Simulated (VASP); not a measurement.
# Zn (P6_3/mmc) in VASP: vibrations by perturbation theory with PBEsol

Aim: the vibrations by perturbation theory of Zn with PBEsol.

Program: VASP 6.6.1. These are calculated values, not measurements. Logs are shortened: lines on timing, memory, paths and dates and some standing lists are left out, and cuts for length are marked.

### 1 The cell of the first run

Symmetry: P6_3/mmc, No. 194, hexagonal system. Conventional cell: a = 2.603 Å, b = 2.603 Å, c = 4.843 Å, α = 90.00°, β = 90.00°, γ = 120.00°. Within 3.4 Å of Zn (site symmetry -6m2) lie 12 Zn at 2.60 to 2.85 Å.

### 2 Vibrations by perturbation theory, PBEsol

INCAR reads:

```
  PREC = Accurate
  ENCUT = 520
  EDIFF = 1E-8
  ISMEAR = -1
  SIGMA = 0.15
  LREAL = False
  LASPH = True
  NELM = 60
  ALGO = Normal
  ISIF = 2
  LWAVE = False
  LCHARG = False
  GGA = PS
  NBANDS = 19
  IBRION = 8
  NSW = 1
```

KPOINTS reads:

```
Automatic mesh
0
Gamma
  18 18 8
```

POSCAR reads:

```
Zn
1.0
    2.6029652207      0.0000000000      0.0000000000
   -1.3014826103      2.2542340063      0.0000000000
    0.0000000000      0.0000000000      4.8433558194
Zn
2
Direct
    0.3333333333      0.6666666667      0.2500000000
    0.6666666667      0.3333333333      0.7500000000
```

Potentials or basis: VASP PAW PBE potentials, release 64 (Zn).

Run with:

```
$ cat potpaw_PBE.64/Zn/POTCAR > POTCAR
$ mpirun -np 1 vasp_std > vasp.out
```

OUTCAR:

```text
PREC = Accurate
   ENCUT = 520
   EDIFF = 1E-8
   ISMEAR = -1
   LREAL = False
   LASPH = True
   NELM = 60
   ISIF = 2
   GGA = PS
   IBRION = 8
   NSW = 1

 ion  position               nearest neighbor table
   1  0.333  0.667  0.250-   2 2.85   2 2.85   2 2.85   2 2.85   2 2.85   2 2.85
   2  0.667  0.333  0.750-   1 2.85   1 2.85   1 2.85   1 2.85   1 2.85   1 2.85

  LATTYP: Found a hexagonal cell.
 ALAT       =     2.6029652207
 C/A-ratio  =     1.8607070816

  Lattice vectors:

 A1 = (   2.6029652207,   0.0000000000,   0.0000000000)
 A2 = (  -1.3014826103,   2.2542340063,   0.0000000000)
 A3 = (   0.0000000000,   0.0000000000,   4.8433558194)

Analysis of symmetry for initial positions (statically):
=====================================================================
 Subroutine PRICEL returns:
 Original cell was already a primitive cell.

 Routine SETGRP: Setting up the symmetry group for a
 hexagonal supercell.

 Subroutine GETGRP returns: Found 24 space group operations
 (whereof 12 operations were pure point group operations)
 out of a pool of 24 trial point group operations.

The static configuration has the point symmetry D_3d.
 The point group associated with its full space group is D_6h.

Analysis of symmetry for dynamics (positions and initial velocities):
=====================================================================
 Subroutine PRICEL returns:
 Original cell was already a primitive cell.

 Routine SETGRP: Setting up the symmetry group for a
 hexagonal supercell.

 Subroutine GETGRP returns: Found 24 space group operations
 (whereof 12 operations were pure point group operations)
 out of a pool of 24 trial point group operations.

The dynamic configuration has the point symmetry D_3d.
 The point group associated with its full space group is D_6h.

 Subroutine INISYM returns: Found 24 space group operations
 (whereof 12 operations are pure point group operations),
 and found     1 'primitive' translations

----------------------------------------------------------------------------------------

                                     Primitive cell

  volume of cell :      28.4193

  direct lattice vectors                    reciprocal lattice vectors
     2.602965221  0.000000000  0.000000000     0.384177242  0.221804834  0.000000000
    -1.301482610  2.254234006  0.000000000     0.000000000  0.443609668  0.000000000
     0.000000000  0.000000000  4.843355819     0.000000000  0.000000000  0.206468415

  length of vectors
     2.602965221  2.602965221  4.843355819     0.443609668  0.443609668  0.206468415

  position of ions in fractional coordinates (direct lattice)
     0.333333333  0.666666667  0.250000000
     0.666666667  0.333333333  0.750000000

  ion indices of the primitive-cell ions
   primitive index   ion index
                 1           1
                 2           2

----------------------------------------------------------------------------------------

 KPOINTS: Automatic mesh

Automatic generation of k-mesh.
 Grid dimensions read from file:
 generate k-points for:   18   18    8

 Generating k-lattice:

  Cartesian coordinates                     Fractional coordinates (reciprocal lattice)
     0.021343180  0.012322491  0.000000000     0.055555556  0.000000000  0.000000000
     0.000000000  0.024644982  0.000000000     0.000000000  0.055555556  0.000000000
     0.000000000  0.000000000  0.025808552     0.000000000  0.000000000  0.125000000

[... 81 lines left out ...]
   GGA     = PS    functional components
   LHFCALC =     F    Hartree Fock is set to
   AEXX    =    0.0000 exact exchange contribution
   IVDW    =     0    specifies the selected vdW correction
   LEPSILON=     F    determine dielectric tensor
   LRPA    =     F    only Hartree local field effects (RPA)
 non-spin polarized calculation
  energy-cutoff  :      520.00
  volume of cell :       28.42
 maximum number of plane-waves:       783
 NGX is ok and might be reduce to    20

--------------------------------------- Ionic step        1  -------------------------------------------

 number of electron      24.0000029 magnetization

 Free energy of the ion-electron system (eV)
  ---------------------------------------------------
  ext. energy  EPLUGINS =         0.00000000
  ---------------------------------------------------
  free energy    TOTEN  =        -3.18621823 eV

  energy without entropy =       -3.15644719  energy(sigma->0) =       -3.17133271

 E-fermi :   3.5040     XC(G=0): -12.0619

 val. band max:        3.4854995773   @ k =   0.1667   0.1111   0.1250
 cond. band min:       3.5122165864   @ k =   0.3333   0.3333   0.0000
 fundamental gap:      0.0267170090
 Fermi energy:         3.5040360987

 k-point     1 :       0.0000    0.0000    0.0000
  band No.  band energies     occupation
      1      -7.5366      2.00000
      2      -5.4852      2.00000
      3      -4.6658      2.00000
      4      -4.4020      2.00000
      5      -4.4020      2.00000
      6      -4.3448      2.00000
[... 505 lines left out ...]
      6      -4.2469      2.00000
[... 11 lines left out ...]
     18      17.1257      0.00000
     19      18.2880      0.00000

 [... further k-points ...]
[... 5 lines left out ...]
  --------------------------------------------------------------------------------------
  -------------------------------------------------------------------------------------
  Total        0.0992571      0.0992571      0.0529763      0.0000000     -0.0000000      0.0000000
  in kB        5.5957499      5.5957499      2.9866071      0.0000000     -0.0000000      0.0000000
  external PRESSURE =       4.7260356 kB  Pullay stress =       0.0000000 kB

 VOLUME and BASIS-vectors are now :
 -----------------------------------------------------------------------------
  energy-cutoff  :      520.00
  volume of cell :       28.42
      direct lattice vectors                 reciprocal lattice vectors
     2.602965221  0.000000000  0.000000000     0.384177242  0.221804834  0.000000000
    -1.301482610  2.254234006  0.000000000     0.000000000  0.443609668  0.000000000
     0.000000000  0.000000000  4.843355819     0.000000000  0.000000000  0.206468415

 POSITION                                       TOTAL-FORCE (eV/Angst)
 -----------------------------------------------------------------------------------
     -0.00000      1.50282      1.21084         0.000000      0.000000      0.000000
      1.30148      0.75141      3.63252        -0.000000     -0.000000      0.000000
 -----------------------------------------------------------------------------------
    total drift:                                0.000000     -0.000000      0.000000

  FREE ENERGIE OF THE ION-ELECTRON SYSTEM (eV)
  ---------------------------------------------------
  free  energy   TOTEN  =        -3.1862182300 eV

  energy  without entropy=       -3.1564471882  energy(sigma->0) =       -3.17133271

[... ionic steps 2 to 3 ...]

--------------------------------------- Ionic step        4  -------------------------------------------

------------------------ aborting loop because EDIFF is reached ----------------------------------------

[... ionic steps 5 to 5 ...]

--------------------------------------- Ionic step        6  -------------------------------------------

 Free energy of the ion-electron system (eV)
  ---------------------------------------------------
  ---------------------------------------------------
  free energy    TOTEN  =        -0.22168394 eV

  energy without entropy =       -0.22168394

------------------------ aborting loop because EDIFF is reached ----------------------------------------

 INTERNAL STRAIN TENSOR  FOR ION    1  DIRECTION 3   (eV/Angst):
 -----------------------------------------------------------------------------
     0.00081 -0.00000 -0.00000
    -0.00000  0.00081 -0.00000
     0.00000  0.00000  0.00415

 INTERNAL STRAIN TENSOR FOR ION    2 for displacements in x,y,z  (eV/Angst):
          X           Y           Z          XY          YZ          ZX
  --------------------------------------------------------------------------------
  x    -0.00000     0.00000     0.00000    -0.26095     0.00000     0.00000
  y    -0.26095     0.26095    -0.00000     0.00000     0.00000     0.00000
  z     0.00000     0.00000    -0.00000     0.00000     0.00000     0.00000

 SECOND DERIVATIVES (NOT SYMMETRIZED)
 ------------------------------------
               1X          1Y          1Z          2X          2Y          2Z
  1X    -0.705204   -0.000000    0.000000    0.705204    0.000000    0.000000
  1Y    -0.000000   -0.705204    0.000000    0.000000    0.705204    0.000000
  1Z     0.000000   -0.000000   -2.801862   -0.000000    0.000000    2.801862
  2X     0.705204    0.000000    0.000000   -0.705204   -0.000000    0.000000
  2Y     0.000000    0.705204    0.000000   -0.000000   -0.705204    0.000000
  2Z    -0.000000    0.000000    2.801862    0.000000   -0.000000   -2.801862

 Eigenvectors and eigenvalues of the dynamical matrix
 ----------------------------------------------------

   1 f  =    4.576500 THz    28.754995 2PiTHz  152.655592 cm-1    18.926873 meV
             X         Y         Z           dx          dy          dz
     -0.000000  1.502823  1.210839    -0.000000    0.000000    0.707107
      1.301483  0.751411  3.632517     0.000000    0.000000   -0.707107
[... 11 lines left out ...]
   4 f  =    0.000000 THz     0.000000 2PiTHz    0.000000 cm-1     0.000000 meV
             X         Y         Z           dx          dy          dz
     -0.000000  1.502823  1.210839     0.197743   -0.672683   -0.091624
      1.301483  0.751411  3.632517     0.197743   -0.672683   -0.091624

   5 f/i=    0.000000 THz     0.000000 2PiTHz    0.000001 cm-1     0.000000 meV
             X         Y         Z           dx          dy          dz
     -0.000000  1.502823  1.210839     0.678888    0.195515    0.029750
      1.301483  0.751411  3.632517     0.678888    0.195515    0.029750

   6 f/i=    0.000000 THz     0.000000 2PiTHz    0.000002 cm-1     0.000000 meV
             X         Y         Z           dx          dy          dz
     -0.000000  1.502823  1.210839     0.002967    0.096287   -0.700514
      1.301483  0.751411  3.632517     0.002967    0.096287   -0.700514

--------------------------------------------------------------------------------------------------------

 ELASTIC MODULI CONTR FROM IONIC RELAXATION (kBar)
 Direction    XX          YY          ZZ          XY          YZ          ZX
 --------------------------------------------------------------------------------
 XX          -5.4437      5.4437     -0.0000     -0.0000      0.0000      0.0000
 YY           5.4437     -5.4437      0.0000     -0.0000      0.0000      0.0000
 ZZ          -0.0000      0.0000     -0.0000      0.0000      0.0000      0.0000
 XY          -0.0000     -0.0000      0.0000     -5.4437      0.0000      0.0000
 YZ           0.0000      0.0000      0.0000      0.0000      0.0000      0.0000
 ZX           0.0000      0.0000      0.0000      0.0000      0.0000      0.0000
 --------------------------------------------------------------------------------
```

It took 4.7 min on 1 thread of Intel Xeon 6975P-C (Granite Rapids), shared host; peak memory 0.83 GiB.

What came out:

- Highest phonon frequency at Γ: 153 cm⁻¹

Phonon frequencies in cm⁻¹ (negative: imaginary):
| q point | frequencies |
| --- | --- |
| (0.000, 0.000, 0.000) | 0 0 0 77 77 153 |

Caveat: the PAW data sets were made with another functional, which shifts forces and pressure a little.
